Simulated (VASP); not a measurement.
## Ir: single point with r2SCAN

Ir:

```
CELL_PARAMETERS angstrom
1.93072 -4.24195 0.00000
1.93072 4.24195 0.00000
0.00000 0.00000 3.84390
ATOMIC_POSITIONS crystal
Ir 0.14432 0.85568 0.99993
Ir 0.64432 0.35568 0.50007
Ir 0.85568 0.14432 0.00007
Ir 0.35568 0.64432 0.49993
```

```yaml
Program: VASP 6.6.1
Task: single point
Functional: r2SCAN
Potentials_or_basis: VASP PAW PBE potentials, release 64 (Ir)
Cutoff: 520 eV
k_mesh: 6 × 6 × 4
Occupations: gaussian, width 0.1 eV
Spin: no spin polarisation
Dipole_correction: no
Further_INCAR_settings: ALGO = Normal; EDIFF = 1e-06; NBANDS = 26
```

```json
{"Pressure": "2.0 GPa", "Largest force": "0.070 eV/Å", "Band gap on the k mesh": "zero (bands 18 and 19 overlap by 2.14 eV)"}
```

Forces on the atoms (eV/Å):
```
Ir   0.000  0.070  0.004
Ir   0.000  0.070 -0.004
Ir   0.000 -0.070 -0.004
Ir   0.000 -0.070  0.004
```

Stress tensor (GPa, compression positive):
```
1.74 0.00 0.00
0.00 2.62 0.00
0.00 0.00 1.71
```

Levels at points of the mesh, in eV from the Fermi level:
```
           k point  band 15  band 16  band 17  band 18  band 19  band 20  band 21  band 22
(0.00, 0.00, 0.00)    -1.07    -1.00     0.56     0.79     1.36     1.53     1.55     1.73
(0.50, 0.00, 0.00)    -2.26    -2.26    -1.55    -1.55     0.22     0.22     0.30     0.30
(0.50, 0.50, 0.00)    -0.06     0.53     0.53     1.30     1.33     1.55     1.55     1.71
(0.00, 0.00, 0.50)    -2.34    -2.34    -2.27    -2.27    -0.83    -0.83     0.04     0.04
(0.50, 0.00, 0.50)    -1.90    -1.90    -0.48    -0.48     0.68     0.68     2.52     2.52
(0.50, 0.50, 0.50)    -2.18    -2.18    -0.74    -0.74     0.67     0.67     1.24     1.24
```

It took 3 min on 1 thread of AMD EPYC 7R13 (shared host), peak memory 0.22 GiB.

Caveat: the k points lie up to 0.41 Å⁻¹ apart, too coarse for converged energies and pressures of a metal; the PAW data sets were made with another functional, which shifts forces and pressure a little; spin-orbit coupling is left out, which moves the levels of the heavy elements.
